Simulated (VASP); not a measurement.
A run of VASP 6.6.1 is set up as follows.

The input INCAR:

```
SYSTEM = InP
PREC = Accurate ; ENCUT = 520
EDIFF = 1E-6 ; ISMEAR = 0
SIGMA = 0.05 ; LREAL = .FALSE.
LASPH = .TRUE. ; NELM = 80
ALGO = Normal ; ISIF = 2
LWAVE = .FALSE. ; LCHARG = .TRUE.
LDIPOL = .TRUE. ; IDIPOL = 3
DIPOL = 0.5 0.5 0.500 ; GGA = PS
LELF = .TRUE. ; LVHAR = .TRUE.
LVACPOTAV = .TRUE. ; NBANDS = 46
```

KPOINTS

```
Automatic mesh
0
G
  8 8 1
  0 0 0
```

POSCAR

```
InP
1.0
    4.1565024009      0.0000000000      0.0000000000
    0.0000000000      4.1565024009      0.0000000000
    0.0000000000      0.0000000000     25.2868186180
P In
4 4
Direct
    0.0000000000      0.5000000000      0.2968377001
    0.5000000000      0.0000000000      0.4132758794
    0.0000000000      0.5000000000      0.5289724595
    0.5000000000      0.0000000000      0.6452700022
    0.5000000000      0.5000000000      0.3526827681
    0.0000000000      0.0000000000      0.4696414422
    0.5000000000      0.5000000000      0.5863293324
    0.0000000000      0.0000000000      0.7069904160
```

Potentials or basis: VASP PAW PBE potentials, release 64 (P, In_d).

Run with:

```console
$ cat potpaw_PBE.64/P/POTCAR potpaw_PBE.64/In_d/POTCAR > POTCAR
$ mpirun -np 1 vasp_std > vasp.out
```

Task: What does it give for the largest force?

Result: 0.019 eV/Å.

Task: Predict the band gap on the k mesh.

Result: Zero (bands 36 and 37 overlap by 0.43 eV).

Forces on the atoms (eV/Å):
```
P    0.000  0.000  0.011
P    0.000  0.000  0.012
P    0.000  0.000 -0.002
P    0.000  0.000  0.002
In   0.000  0.000 -0.019
In   0.000  0.000 -0.005
In   0.000  0.000 -0.006
In   0.000  0.000  0.007
```

Caveat: the PAW data sets were made with another functional, which shifts forces and pressure a little; spin-orbit coupling is left out, which moves the levels of the heavy elements.

Cost: the PBEsol single point behind this (8 atoms in its input) needed 11 min of wall time on one MPI rank of Intel Xeon 6975P-C (Granite Rapids). The host was shared with other jobs, which can slow a run.
